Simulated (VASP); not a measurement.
# Ti3AlN4 (P4/mmm) in VASP: further runs, part 2 of 2

VASP 6.6.1. Earlier steps stand in the parts before.

**4. Single point, PBE, collinear spin**

INCAR

```
SYSTEM = Ti3AlN4
ALGO = Normal ; EDIFF = 1E-6
ENCUT = 520 ; GGA = PE
ISIF = 2 ; ISMEAR = 0
ISPIN = 2 ; LASPH = .True.
LCHARG = .False. ; LMAXMIX = 4
LORBIT = 11 ; LREAL = .False.
LWAVE = .False. ; MAGMOM = 1 1 1 0 0 0 0 0
NBANDS = 44 ; NELM = 150
PREC = Accurate ; SIGMA = 0.1
```

KPOINTS

```
k-points
0
Gamma
  6 6 2
  0 0 0
```

POSCAR

```
Ti3AlN4
1.0
    2.9736551000      0.0000000000      0.0000000000
    0.0000000000      2.9736551000      0.0000000000
    0.0000000000      0.0000000000      8.4631224000
Ti Al N
3 1 4
Direct
    0.0000000000      0.0000000000      0.0000000000
    0.5000000000      0.5000000000      0.2427080000
    0.5000000000      0.5000000000      0.7572920000
    0.0000000000      0.0000000000      0.5000000000
    0.0000000000      0.0000000000      0.2596180000
    0.5000000000      0.5000000000      0.5000000000
    0.0000000000      0.0000000000      0.7403820000
    0.5000000000      0.5000000000      0.0000000000
```

Potentials or basis: VASP PAW PBE potentials, release 64 (Ti_sv, Al, N).

Started as:

```
cat potpaw_PBE.64/Ti_sv/POTCAR potpaw_PBE.64/Al/POTCAR potpaw_PBE.64/N/POTCAR > POTCAR
mpirun -np 1 vasp_std > vasp.out
```

OUTCAR:

```text
SYSTEM = Ti3AlN4
   EDIFF = 1E-6
   ENCUT = 520
   GGA = PE
   ISIF = 2
   ISMEAR = 0
   ISPIN = 2
   LASPH = .True.
   LORBIT = 11
   LREAL = .False.
   NELM = 150
   PREC = Accurate

 ion  position               nearest neighbor table
   1  0.000  0.000  0.000-   8 2.10   8 2.10   8 2.10   8 2.10   5 2.20   7 2.20
   2  0.500  0.500  0.243-   8 2.05   5 2.11   5 2.11   5 2.11   5 2.11   6 2.18   4 3.03   4 3.03
                             4 3.03   4 3.03
   3  0.500  0.500  0.757-   8 2.05   7 2.11   7 2.11   7 2.11   7 2.11   6 2.18   4 3.03   4 3.03
                             4 3.03   4 3.03
   4  0.000  0.000  0.500-   5 2.03   7 2.03   6 2.10   6 2.10   6 2.10   6 2.10   3 3.03   3 3.03
                             2 3.03   3 3.03   2 3.03   2 3.03   3 3.03   2 3.03
   5  0.000  0.000  0.260-   4 2.03   2 2.11   2 2.11   2 2.11   2 2.11   1 2.20
   6  0.500  0.500  0.500-   4 2.10   4 2.10   4 2.10   4 2.10   2 2.18   3 2.18
   7  0.000  0.000  0.740-   4 2.03   3 2.11   3 2.11   3 2.11   3 2.11   1 2.20
   8  0.500  0.500  0.000-   2 2.05   3 2.05   1 2.10   1 2.10   1 2.10   1 2.10

  LATTYP: Found a simple tetragonal cell.
 ALAT       =     2.9736551000
 C/A-ratio  =     2.8460336237

  Lattice vectors:

 A1 = (   2.9736551000,   0.0000000000,   0.0000000000)
 A2 = (   0.0000000000,   2.9736551000,   0.0000000000)
 A3 = (   0.0000000000,   0.0000000000,   8.4631224000)

Analysis of symmetry for initial positions (statically):
=====================================================================
 Subroutine PRICEL returns:
 Original cell was already a primitive cell.

 Routine SETGRP: Setting up the symmetry group for a
 simple tetragonal supercell.

 Subroutine GETGRP returns: Found 16 space group operations
 (whereof 16 operations were pure point group operations)
 out of a pool of 16 trial point group operations.

The static configuration has the point symmetry D_4h.

Analysis of symmetry for dynamics (positions and initial velocities):
=====================================================================
 Subroutine PRICEL returns:
 Original cell was already a primitive cell.

 Routine SETGRP: Setting up the symmetry group for a
 simple tetragonal supercell.

 Subroutine GETGRP returns: Found 16 space group operations
 (whereof 16 operations were pure point group operations)
 out of a pool of 16 trial point group operations.

The dynamic configuration has the point symmetry D_4h.

Analysis of structural, dynamic, and magnetic symmetry:
=====================================================================
 Subroutine PRICEL returns:
 Original cell was already a primitive cell.

 Routine SETGRP: Setting up the symmetry group for a
 simple tetragonal supercell.

 Subroutine GETGRP returns: Found 16 space group operations
 (whereof 16 operations were pure point group operations)
 out of a pool of 16 trial point group operations.

The overall configuration has the point symmetry D_4h.

 Subroutine INISYM returns: Found 16 space group operations
 (whereof 16 operations are pure point group operations),
 and found     1 'primitive' translations

----------------------------------------------------------------------------------------

                                     Primitive cell

  volume of cell :      74.8362

  direct lattice vectors                    reciprocal lattice vectors
     2.973655100  0.000000000  0.000000000     0.336286478  0.000000000  0.000000000
[... 110 lines left out ...]
   IALGO  =     38    algorithm
   IMIX   =      4    mixing-type and parameters
     AMIX     =   0.40;   BMIX     =  1.00
     AMIX_MAG =   1.60;   BMIX_MAG =  1.00
  volume/ion in A,a.u.               =       9.35        63.13
  Fermi-wavevector in a.u.,A,eV,Ry     =   1.512359  2.857944 31.119650  2.287230
  Thomas-Fermi vector in A             =   2.622294
   LORBIT       =     11    0 simple, 1 ext, 2 COOP (PROOUT), +10 PAW based schemes
   GGA     = PE    functional components
   LHFCALC =     F    Hartree Fock is set to
   AEXX    =    0.0000 exact exchange contribution
   IVDW    =     0    specifies the selected vdW correction
   LEPSILON=     F    determine dielectric tensor
   LRPA    =     F    only Hartree local field effects (RPA)
 spin polarized calculation
 Gauss-broadening in eV      SIGMA  =   0.10
  energy-cutoff  :      520.00
  volume of cell :       74.84
 maximum number of plane-waves:      2034
 NGX is ok and might be reduce to    24

 number of electron      58.9999976 magnetization      -0.0155486

 number of electron      58.9999976 magnetization       0.0006710

 Free energy of the ion-electron system (eV)
  ---------------------------------------------------
  ext. energy  EPLUGINS =         0.00000000
  ---------------------------------------------------
  free energy    TOTEN  =       -73.02752133 eV

  energy without entropy =      -73.01234402  energy(sigma->0) =      -73.01993267

 E-fermi :  11.2615     XC(G=0): -12.7769

 val. band max:       11.2494549889   @ k =   0.1667   0.0000   0.0000
 cond. band min:      11.2900094740   @ k =   0.5000   0.1667   0.0000
 fundamental gap:      0.0405544851
 Fermi energy:        11.2614507285

 spin component 1

 k-point     1 :       0.0000    0.0000    0.0000
  band No.  band energies     occupation
      1     -46.5665      1.00000
      2     -46.5521      1.00000
      3     -46.3197      1.00000
      4     -22.9986      1.00000
      5     -22.9000      1.00000
      6     -22.7139      1.00000
[... 869 lines left out ...]
     40      14.5801      0.00000
     41      14.6162      0.00000
 Fermi energy:        11.2614507285

 spin component 2

 k-point     1 :       0.0000    0.0000    0.0000
  band No.  band energies     occupation
      1     -46.5664      1.00000
      2     -46.5520      1.00000
      3     -46.3196      1.00000
      4     -22.9985      1.00000
      5     -22.8999      1.00000
      6     -22.7138      1.00000
[... 869 lines left out ...]
     40      14.5802      0.00000
     41      14.6163      0.00000
 [bands above 41 left out]

------------------------ aborting loop because EDIFF is reached ----------------------------------------

  FORCE on cell =-STRESS in cart. coord.  units (eV):
  Direction    XX          YY          ZZ          XY          YZ          ZX
  --------------------------------------------------------------------------------------
  -------------------------------------------------------------------------------------
  Total        0.1826291      0.1826291      0.1793061      0.0000000      0.0000000      0.0000000
  in kB        3.9099274      3.9099274      3.8387852      0.0000000      0.0000000      0.0000000
  external PRESSURE =       3.8862134 kB  Pullay stress =       0.0000000 kB

 VOLUME and BASIS-vectors are now :
 -----------------------------------------------------------------------------
  energy-cutoff  :      520.00
  volume of cell :       74.84
      direct lattice vectors                 reciprocal lattice vectors
     2.973655100  0.000000000  0.000000000     0.336286478  0.000000000  0.000000000
     0.000000000  2.973655100  0.000000000     0.000000000  0.336286478  0.000000000
     0.000000000  0.000000000  8.463122400     0.000000000  0.000000000  0.118159700

 POSITION                                       TOTAL-FORCE (eV/Angst)
 -----------------------------------------------------------------------------------
      0.00000      0.00000      0.00000         0.000000     -0.000000     -0.000000
      1.48683      1.48683      2.05407        -0.000000      0.000000     -0.027286
      1.48683      1.48683      6.40905         0.000000      0.000000      0.027286
      0.00000      0.00000      4.23156         0.000000     -0.000000     -0.000000
      0.00000      0.00000      2.19718         0.000000     -0.000000      0.053028
      1.48683      1.48683      4.23156         0.000000     -0.000000     -0.000000
      0.00000      0.00000      6.26594         0.000000     -0.000000     -0.053028
      1.48683      1.48683      0.00000         0.000000     -0.000000     -0.000000
 -----------------------------------------------------------------------------------
    total drift:                                0.000000     -0.000000      0.000000

  FREE ENERGIE OF THE ION-ELECTRON SYSTEM (eV)
  ---------------------------------------------------
  free  energy   TOTEN  =       -73.0275213282 eV

  energy  without entropy=      -73.0123440209  energy(sigma->0) =      -73.01993267

 total charge

# of ion       s       p       d       tot
------------------------------------------
    1        2.179   6.223   2.026  10.428
    2        2.193   6.243   1.955  10.391
    3        2.193   6.243   1.955  10.391
    4        0.308   0.356   0.000   0.663
    5        1.243   2.528   0.000   3.771
    6        1.222   2.537   0.000   3.759
    7        1.243   2.528   0.000   3.771
    8        1.251   2.528   0.000   3.779
--------------------------------------------------
tot         11.833  29.185   5.935  46.953

 magnetization (x)

# of ion       s       p       d       tot
------------------------------------------
    1        0.000   0.000   0.000   0.000
    2        0.000   0.000   0.000   0.000
    3        0.000   0.000   0.000   0.000
    4        0.000   0.000   0.000   0.000
    5       -0.000  -0.000   0.000  -0.000
    6       -0.000  -0.000   0.000  -0.000
    7       -0.000  -0.000   0.000  -0.000
    8       -0.000  -0.000   0.000  -0.000
--------------------------------------------------
tot          0.000  -0.000   0.000   0.000
```

It took 2.1 min on 1 thread of Oxide Virtual Turin-like, shared host; peak memory 0.23 GiB.

What came out:

- Free energy: -73.0275 eV
- Pressure: 0.4 GPa
- Largest force: 0.053 eV/Å
- Net moment: 0.00 μB per cell
- Valence electrons inside the program's atomic spheres: Ti 10.43, 10.39 (each value once); Al 0.66; N 3.77, 3.76, 3.78 (each value once)

Forces in eV/Å, atoms in the order of the input:
```
Ti   0.000  0.000  0.000
Ti   0.000  0.000 -0.027
Ti   0.000  0.000  0.027
Al   0.000  0.000  0.000
N    0.000  0.000  0.053
N    0.000  0.000  0.000
N    0.000  0.000 -0.053
N    0.000  0.000  0.000
```

Levels at points of the mesh, in eV from the Fermi level:
Spin up:
| k point | band 27 | band 28 | band 29 | band 30 | band 31 | band 32 | band 33 | band 34 |
| --- | --- | --- | --- | --- | --- | --- | --- | --- |
| (0.00, 0.00, 0.00) | -1.98 | -1.82 | -1.82 | -1.79 | -1.01 | -0.20 | -0.20 | 0.77 |
| (0.50, 0.00, 0.00) | -4.05 | -2.70 | 0.99 | 1.44 | 1.48 | 1.82 | 1.82 | 1.84 |
| (0.50, 0.50, 0.00) | -3.37 | -2.80 | -2.61 | -2.61 | 1.01 | 1.01 | 1.85 | 1.87 |
| (0.00, 0.00, 0.50) | -2.55 | -2.25 | -2.25 | -2.05 | -0.95 | 0.27 | 0.27 | 0.77 |
| (0.50, 0.00, 0.50) | -3.82 | -2.73 | 1.32 | 1.41 | 1.43 | 1.44 | 1.46 | 1.77 |
| (0.50, 0.50, 0.50) | -4.41 | -3.65 | -1.65 | -1.65 | 0.32 | 0.32 | 2.32 | 2.44 |
Spin down:
| k point | band 26 | band 27 | band 28 | band 29 | band 30 | band 31 | band 32 | band 33 | band 34 | band 35 |
| --- | --- | --- | --- | --- | --- | --- | --- | --- | --- | --- |
| (0.00, 0.00, 0.00) | -2.79 | -1.98 | -1.82 | -1.82 | -1.79 | -1.01 | -0.20 | -0.20 | 0.77 | 1.12 |
| (0.50, 0.00, 0.00) | -4.13 | -4.05 | -2.70 | 0.99 | 1.44 | 1.49 | 1.82 | 1.82 | 1.84 | 1.90 |
| (0.50, 0.50, 0.00) | -3.37 | -3.37 | -2.80 | -2.61 | -2.61 | 1.01 | 1.01 | 1.85 | 1.87 | 2.20 |
| (0.00, 0.00, 0.50) | -2.55 | -2.55 | -2.25 | -2.25 | -2.05 | -0.95 | 0.27 | 0.27 | 0.77 | 1.15 |
| (0.50, 0.00, 0.50) | -4.23 | -3.82 | -2.73 | 1.32 | 1.41 | 1.43 | 1.44 | 1.46 | 1.77 | 1.92 |
| (0.50, 0.50, 0.50) | -4.41 | -4.41 | -3.65 | -1.65 | -1.65 | 0.32 | 0.32 | 2.32 | 2.44 | 2.44 |

Caveat: the k points lie up to 0.37 Å⁻¹ apart.
